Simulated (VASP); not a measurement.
Set up this calculation in VASP 6.6.1, as the native input.

- Task: single point
- Functional: PBE
- Dispersion: D3(BJ)
- Potentials or basis: VASP PAW PBE potentials, release 64 (O, H, Li_sv, Cl)
- Cutoff: 650 eV
- k mesh: 1 × 1 × 1
- Occupations: fermi-dirac, width 0.05 eV
- Spin: no spin polarisation
- Dipole correction: no
- Further INCAR settings: LREAL = Auto; ALGO = Normal; EDIFF = 1e-06; NBANDS = 67

The structure of LiH20ClO10 lies in POSCAR:

```
LiH20ClO10
1.0
    7.0067960000      0.0000000000      0.0000000000
    0.0000000000      7.0067960000      0.0000000000
    0.0000000000      0.0000000000      7.0067960000
O H Li Cl
10 20 1 1
Direct
    0.0814780393      0.0435291680      0.3414542110
    0.8857543448      0.3412115894      0.4582836435
    0.2101531142      0.8628051966      0.7689391842
    0.6507824689      0.6474428541      0.8121258276
    0.7375553677      0.8005228067      0.4043931063
    0.1834932828      0.4780787110      0.7152341812
    0.3621626775      0.3414827547      0.0807644464
    0.4960755244      0.8664587923      1.0904556091
    0.7915458078      0.2059571879      1.0448570217
    0.2120369995      0.6327285681      0.3085147620
    0.1949678569      0.1185277836      0.2955559146
    0.0046811695      0.1526232532      0.4072046624
    0.7662132592      0.3063454395      0.5193957409
    0.9826745348      0.3814867737      0.5568450972
    0.2771737610      0.9552440231      0.6851919194
    0.2775448293      0.8607928645      0.8915629911
    0.7004199922      0.6860625027      0.6857342500
    0.7560945117      0.5698610321      0.8592800475
    0.6833080341      0.8881092014      0.5025977637
    0.6284755543      0.7901471657      0.3115118522
    0.2166182660      0.6229666170      0.7282501160
    0.3030200965      0.4113863169      0.6690647195
    0.5005140723      0.3312212886      0.0604698638
    0.3096993262      0.4061485449     -0.0307130392
    0.5257181742      1.0063658197      1.0889142484
    0.5618545195      0.8119402934      0.9767659855
    0.8789038528      0.1818662910      1.1582326644
    0.8278105999      0.1280185694      0.9371615786
    0.3167924398      0.7207716623      0.2843953213
    0.2762460902      0.5195384595      0.2373124606
    0.9992869780      0.7808561859      0.3638039412
    0.5113606847      0.1503540277      0.5761977372
```

The input as run:

INCAR

```
SYSTEM = LiH20ClO10
PREC     = Accurate       ! precision mode
ENCUT    = 650            ! plane-wave cutoff, eV
EDIFF    = 1E-6           ! SCF threshold, eV
ISMEAR   = -1             ! smearing method
SIGMA    = 0.05           ! smearing width, eV
LREAL    = Auto         
LASPH    = .True.         ! aspherical terms in the spheres
NELM     = 120            ! most SCF steps
ALGO     = Normal         ! electronic algorithm
ISIF     = 2              ! what is computed and relaxed
LWAVE    = .False.        ! write WAVECAR
LCHARG   = .True.         ! write CHGCAR
GGA      = PE             ! functional
IVDW     = 12             ! dispersion correction
LELF     = .True.         ! ELF
LVHAR    = .True.       
NBANDS   = 67             ! bands
GGA_COMPAT= .False.
```

KPOINTS

```
regular mesh
0
Gamma
  1 1 1
  0 0 0
```

Potentials or basis: VASP PAW PBE potentials, release 64 (O, H, Li_sv, Cl).

Run with:

```sh
$ cat potpaw_PBE.64/O/POTCAR potpaw_PBE.64/H/POTCAR potpaw_PBE.64/Li_sv/POTCAR potpaw_PBE.64/Cl/POTCAR > POTCAR
$ mpirun -np 1 vasp_gam > vasp.out
```

It gave:

The pressure is -2.5 GPa, the largest force is 2.174 eV/Å and the band gap on the k mesh is 3.99 eV. The dispersion energy per atom is -0.041 eV.

Caveat: the k points lie up to 0.90 Å⁻¹ apart; the atoms stand as in a frame of molecular dynamics.

Wall time 70 s on 1 thread of Intel Xeon 8481C (shared host), peak memory 0.46 GiB.
